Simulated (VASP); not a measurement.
# Si in VASP: a series of runs

Runs on Si. Level: PBE+D3(BJ). Tasks: single point.

All numbers are computed with VASP 6.6.1; they aren't measurements. Logs are shortened: lines on timing, memory, paths and dates and some standing lists are left out, and cuts for length are marked.

## Step 1: The cell of the first run

The cell holds a slab with vacuum, 2 atoms: a = 3.854 Å, b = 3.854 Å, c = 28.000 Å, α = 90.00°, β = 90.00°, γ = 120.00°.

## Step 2: Single point, PBE+D3(BJ)

Contents of INCAR:

```
  PREC = Accurate
  ENCUT = 400
  EDIFF = 1E-6
  ISMEAR = 0
  SIGMA = 0.1
  LREAL = False
  LASPH = True
  NELM = 120
  ALGO = Normal
  ISIF = 2
  LWAVE = False
  LCHARG = False
  LDIPOL = True
  IDIPOL = 3
  DIPOL = 0.5 0.5 0.500
  GGA = PE
  IVDW = 12
  NBANDS = 11
  GGA_COMPAT = False
  NELMDL = -8
```

Contents of KPOINTS:

```
Automatic mesh
0
Gamma
  15 15 1
```

Contents of POSCAR:

```
Si
1.0
    3.8540000000      0.0000000000      0.0000000000
   -1.9270000000      3.3376619062      0.0000000000
    0.0000000000      0.0000000000     28.0000000000
Si
2
Direct
    0.3333333333      0.6666666667      0.5076607143
    0.6666666667      0.3333333333      0.4923392857
```

Potentials or basis: VASP PAW PBE potentials, release 64 (Si).

Run with:

```
$ cat potpaw_PBE.64/Si/POTCAR > POTCAR
$ mpirun -np 1 vasp_std > vasp.out
```

OUTCAR:

```text
PREC = Accurate
   ENCUT = 400
   EDIFF = 1E-6
   ISMEAR = 0
   LREAL = False
   LASPH = True
   NELM = 120
   ISIF = 2
   GGA = PE
   IVDW = 12
   NELMDL = -8
 IVDW          = 12

 ion  position               nearest neighbor table
   1  0.333  0.667  0.508-   2 2.27   2 2.27   2 2.27
   2  0.667  0.333  0.492-   1 2.27   1 2.27   1 2.27

  LATTYP: Found a hexagonal cell.
 ALAT       =     3.8540000000
 C/A-ratio  =     7.2651790348

  Lattice vectors:

 A1 = (   3.8540000000,   0.0000000000,   0.0000000000)
 A2 = (  -1.9270000000,   3.3376619062,   0.0000000000)
 A3 = (   0.0000000000,   0.0000000000,  28.0000000000)

Analysis of symmetry for initial positions (statically):
=====================================================================
 Subroutine PRICEL returns:
 Original cell was already a primitive cell.

 Routine SETGRP: Setting up the symmetry group for a
 hexagonal supercell.

 Subroutine GETGRP returns: Found 12 space group operations
 (whereof 12 operations were pure point group operations)
 out of a pool of 24 trial point group operations.

The static configuration has the point symmetry D_3d.

Analysis of symmetry for dynamics (positions and initial velocities):
=====================================================================
 Subroutine PRICEL returns:
 Original cell was already a primitive cell.

 Routine SETGRP: Setting up the symmetry group for a
 hexagonal supercell.

 Subroutine GETGRP returns: Found 12 space group operations
 (whereof 12 operations were pure point group operations)
 out of a pool of 24 trial point group operations.

The dynamic configuration has the point symmetry D_3d.

 Subroutine INISYM returns: Found 12 space group operations
 (whereof 12 operations are pure point group operations),
 and found     1 'primitive' translations

----------------------------------------------------------------------------------------

                                     Primitive cell

  volume of cell :     360.1738

  direct lattice vectors                    reciprocal lattice vectors
     3.854000000  0.000000000  0.000000000     0.259470680  0.149805467  0.000000000
    -1.927000000  3.337661906  0.000000000     0.000000000  0.299610934  0.000000000
     0.000000000  0.000000000 28.000000000     0.000000000  0.000000000  0.035714286

  length of vectors
     3.854000000  3.854000000 28.000000000     0.299610934  0.299610934  0.035714286

  position of ions in fractional coordinates (direct lattice)
     0.333333333  0.666666667  0.507660714
     0.666666667  0.333333333  0.492339286

  ion indices of the primitive-cell ions
   primitive index   ion index
[... 93 lines left out ...]
     AMIX     =   0.40;   BMIX     =  1.00
     AMIX_MAG =   1.60;   BMIX_MAG =  1.00
  volume/ion in A,a.u.               =     180.09      1215.29
  Fermi-wavevector in a.u.,A,eV,Ry     =   0.460187  0.869627  2.881331  0.211772
  Thomas-Fermi vector in A             =   1.446508
   LORBIT       =      0    0 simple, 1 ext, 2 COOP (PROOUT), +10 PAW based schemes
   GGA     = PE    functional components
   LHFCALC =     F    Hartree Fock is set to
   AEXX    =    0.0000 exact exchange contribution
   IVDW    =    12    specifies the selected vdW correction
   LEPSILON=     F    determine dielectric tensor
   LRPA    =     F    only Hartree local field effects (RPA)
 non-spin polarized calculation
 Gauss-broadening in eV      SIGMA  =   0.10
  energy-cutoff  :      400.00
  volume of cell :      360.17
 maximum number of plane-waves:      6572
 NGX is ok and might be reduce to    28

 dipolmoment           0.000000      0.000000     -0.000000 electrons x Angstroem

 number of electron       8.0000000 magnetization

 dipolmoment           0.000000      0.000000      0.000000 electrons x Angstroem

 Free energy of the ion-electron system (eV)
  ---------------------------------------------------
  ext. energy  EPLUGINS =         0.00000000
  ---------------------------------------------------
  free energy    TOTEN  =        -9.56687595 eV

  energy without entropy =       -9.56587295  energy(sigma->0) =       -9.56637445

 E-fermi :  -3.4032     XC(G=0):  -1.5604

 val. band max:       -3.4032003452   @ k =   0.3333   0.3333   0.0000
 cond. band min:      -3.4032003425   @ k =   0.3333   0.3333   0.0000
 fundamental gap:      0.0000000027
 Fermi energy:        -3.4032003439

 k-point     1 :       0.0000    0.0000    0.0000
  band No.  band energies     occupation
      1     -14.5623      2.00000
      2      -6.5903      2.00000
      3      -4.6983      2.00000
      4      -4.6983      2.00000
      5      -1.4568      0.00000
      6      -0.7919      0.00000
      7      -0.4407      0.00000
      8      -0.4407      0.00000
      9       0.9232      0.00000
     10       1.1754      0.00000
     11       1.6190      0.00000
[... 309 lines left out ...]
 k-point    24 :       0.4000    0.2000    0.0000
  band No.  band energies     occupation
      1     -11.9435      2.00000
      2     -10.7464      2.00000
      3      -7.4416      2.00000
      4      -4.0277      2.00000
      5      -2.8868      0.00000
      6       0.0149      0.00000
      7       1.1124      0.00000
      8       2.8097      0.00000
      9       3.1725      0.00000
     10       4.5077      0.00000
     11       4.5454      0.00000

 [... further k-points ...]

------------------------ aborting loop because EDIFF is reached ----------------------------------------

 vacuum level on the upper side and lower side of the slab       (xc-potential included)        -0.007        -0.007

 Edisp (eV)   -0.37998

 E8    (eV) :    -0.1690

  FORCE on cell =-STRESS in cart. coord.  units (eV):
  Direction    XX          YY          ZZ          XY          YZ          ZX
  --------------------------------------------------------------------------------------
  -------------------------------------------------------------------------------------
  Total      -0.00202    -0.00202     0.02046     0.00000     0.00000     0.00000
  in kB      -0.00900    -0.00900     0.09102     0.00000     0.00000     0.00000
  external pressure =        0.02 kB  Pullay stress =        0.00 kB

 VOLUME and BASIS-vectors are now :
 -----------------------------------------------------------------------------
  energy-cutoff  :      400.00
  volume of cell :      360.17
      direct lattice vectors                 reciprocal lattice vectors
     3.854000000  0.000000000  0.000000000     0.259470680  0.149805467  0.000000000
    -1.927000000  3.337661906  0.000000000     0.000000000  0.299610934  0.000000000
     0.000000000  0.000000000 28.000000000     0.000000000  0.000000000  0.035714286

 POSITION                                       TOTAL-FORCE (eV/Angst)
 -----------------------------------------------------------------------------------
     -0.00000      2.22511     14.21450         0.000000     -0.000000      0.057513
      1.92700      1.11255     13.78550        -0.000000      0.000000     -0.057513
 -----------------------------------------------------------------------------------
    total drift:                               -0.000000     -0.000000      0.000000

  FREE ENERGIE OF THE ION-ELECTRON SYSTEM (eV)
  ---------------------------------------------------
  free  energy   TOTEN  =        -9.9468539518 eV

  energy  without entropy=       -9.9458509480  energy(sigma->0) =       -9.94635245

 vacuum level on the upper side and lower side of the slab         1.178         1.178
```

OSZICAR:

```text
N       E                     dE             d eps       ncg     rms          rms(c)
DAV:   1     0.354451772060E+02    0.35445E+02   -0.19066E+03   594   0.356E+02
DAV:   2    -0.710699587599E+01   -0.42552E+02   -0.39034E+02   895   0.704E+01
DAV:   3    -0.982928794042E+01   -0.27223E+01   -0.27161E+01   805   0.215E+01
[... 16 lines left out ...]
DAV:  20    -0.956684181720E+01   -0.18016E-04   -0.73149E-07   875   0.305E-03    0.194E-03
DAV:  21    -0.956686667631E+01   -0.24859E-04   -0.14478E-06   691   0.309E-03    0.122E-03
DAV:  22    -0.956687001224E+01   -0.33359E-05   -0.33919E-08   922   0.595E-04    0.106E-03
DAV:  23    -0.956687546575E+01   -0.54535E-05   -0.10314E-07   713   0.968E-04    0.515E-04
DAV:  24    -0.956687595344E+01   -0.48769E-06   -0.10873E-09   916   0.123E-04
   1 F= -.99468540E+01 E0= -.99463524E+01  d E =-.100300E-02
```

stdout:

```text
POSCAR found type information on POSCAR Si
 POSCAR found :  1 types and       2 ions
 scaLAPACK will be used
 LDA part: xc-table for (Slater+PW92), standard interpolation
 POSCAR, INCAR and KPOINTS ok, starting setup
 FFT: planning ... GRIDC
 FFT: planning ... GRID_SOFT
 FFT: planning ... GRID
 WAVECAR not read
 entering main loop
```

Wall time 4.5 min (1 thread of Intel Xeon 8481C, shared host); peak memory 0.4 GiB.

What came out:

| Property | Result |
| --- | --- |
| Free energy | -9.9469 eV |
| Largest force | 0.058 eV/Å |
| Band gap on the k mesh | zero (filled and empty bands touch) |
| Dispersion energy per atom | -0.190 eV |

Forces in eV/Å, atoms in the order of the input:
```
Si   0.000  0.000  0.058
Si   0.000  0.000 -0.058
```

## Step 3: Single point, PBE+D3(BJ)

This run uses another cell than the first one.

Contents of INCAR:

```
SYSTEM = Si
  ALGO = Normal
  DIPOL = 0.5 0.5 0.500
  EDIFF = 1E-6
  ENCUT = 400
  GGA = PE
  GGA_COMPAT = .FALSE.
  IDIPOL = 3
  ISIF = 2
  ISMEAR = 0
  IVDW = 12
  LASPH = .TRUE.
  LCHARG = .FALSE.
  LDIPOL = .TRUE.
  LREAL = .FALSE.
  LWAVE = .FALSE.
  NBANDS = 11
  NELM = 120
  NELMDL = -8
  PREC = Accurate
  SIGMA = 0.1
```

Contents of KPOINTS:

```
k-points
0
G
  15 15 1
  0 0 0
```

Contents of POSCAR:

```
Si
1.0
    3.9160000000      0.0000000000      0.0000000000
   -1.9580000000      3.3913554812      0.0000000000
    0.0000000000      0.0000000000     28.0000000000
Si
2
Direct
    0.3333333333      0.6666666667      0.5178571429
    0.6666666667      0.3333333333      0.4821428571
```

Potentials or basis: VASP PAW PBE potentials, release 64 (Si).

Run with:

```
$ cat potpaw_PBE.64/Si/POTCAR > POTCAR
$ mpirun -np 1 vasp_std > vasp.out
```

Run time: 2.4 min. Hardware: 1 thread of Intel Xeon (Emerald Rapids), shared host; peak memory 0.4 GiB.

Results (log left out):

```yaml
Free_energy: -9.3574 eV
Largest_force: 2.190 eV/Å
Band_gap_on_the_k_mesh: zero (bands 4 and 5 overlap by 0.43 eV)
Dispersion_energy_per_atom: -0.184 eV
```

Forces on the atoms (eV/Å):
```
Si   0.000  0.000 -2.190
Si   0.000  0.000  2.190
```

Levels at points of the mesh, in eV from the Fermi level:
```tsv
k point	band 1	band 2	band 3	band 4	band 5	band 6	band 7	band 8	band 9
(0.00, 0.00, 0.00)	-9.91	-3.61	0.13	0.13	1.26	2.57	3.72	3.72	4.13
```

## Step 4: Single point, PBE+D3(BJ)

This run uses another cell than the first one.

Contents of INCAR:

```
  ALGO = Normal
  DIPOL = 0.5 0.5 0.500
  EDIFF = 1E-6
  ENCUT = 400
  GGA = PE
  GGA_COMPAT = False
  IDIPOL = 3
  ISIF = 2
  ISMEAR = 0
  IVDW = 12
  LASPH = True
  LCHARG = True
  LDIPOL = True
  LELF = True
  LREAL = False
  LVACPOTAV = True
  LVHAR = True
  LWAVE = False
  NBANDS = 11
  NELM = 120
  NELMDL = -8
  PREC = Accurate
  SIGMA = 0.1
```

Contents of KPOINTS:

```
k-points
0
Gamma
  15 15 1
```

Contents of POSCAR:

```
Si
1.0
    3.9160000000      0.0000000000      0.0000000000
   -1.9580000000      3.3913554812      0.0000000000
    0.0000000000      0.0000000000     28.0000000000
Si
2
Direct
    0.3333333333      0.6666666667      0.5025535714
    0.6666666667      0.3333333333      0.4974464286
```

Run with:

```
$ cat potpaw_PBE.64/Si/POTCAR > POTCAR
$ mpirun -np 1 vasp_std > vasp.out
```

It took 4.4 min on 1 thread of Intel Xeon 8481C, shared host; peak memory 0.41 GiB.

Results (log left out):

```
Free energy                : -9.9030 eV
Largest force              : 0.092 eV/Å
Band gap on the k mesh     : zero (filled and empty bands touch)
Dispersion energy per atom : -0.184 eV
```

Forces on the atoms (eV/Å):
```
Si   0.000  0.000  0.092
Si   0.000  0.000 -0.092
```

Levels at points of the mesh, in eV from the Fermi level:
| k point | band 1 | band 2 | band 3 | band 4 | band 5 | band 6 | band 7 | band 8 |
| --- | --- | --- | --- | --- | --- | --- | --- | --- |
| (0.00, 0.00, 0.00) | -11.29 | -3.06 | -1.77 | -1.77 | 1.23 | 2.57 | 2.57 | 3.06 |

## Step 5: Overview

| cell | gap on the mesh (eV) | largest force (eV/Å) |
| --- | --- | --- |
| a = 3.854, b = 3.854, c = 28.000 Å, angles 90.0, 90.0, 120.0°, 2 atoms, atomic positions A | none | 0.06 |
| a = 3.916, b = 3.916, c = 28.000 Å, angles 90.0, 90.0, 120.0°, 2 atoms, atomic positions B | none | 2.19 |
| a = 3.916, b = 3.916, c = 28.000 Å, angles 90.0, 90.0, 120.0°, 2 atoms, atomic positions C | none | 0.09 |

Alike in all rows: task single point; level PBE+D3(BJ); potentials or basis VASP PAW PBE potentials, release 64 (Si); no spin polarisation; k mesh 15 × 15 × 1; cutoff (eV) 400; smearing gaussian 0.1 eV.

Absolute energies hang on the potentials; compare differences alone.

The gap in the log of VASP goes by the Fermi energy; the results here count the filled bands.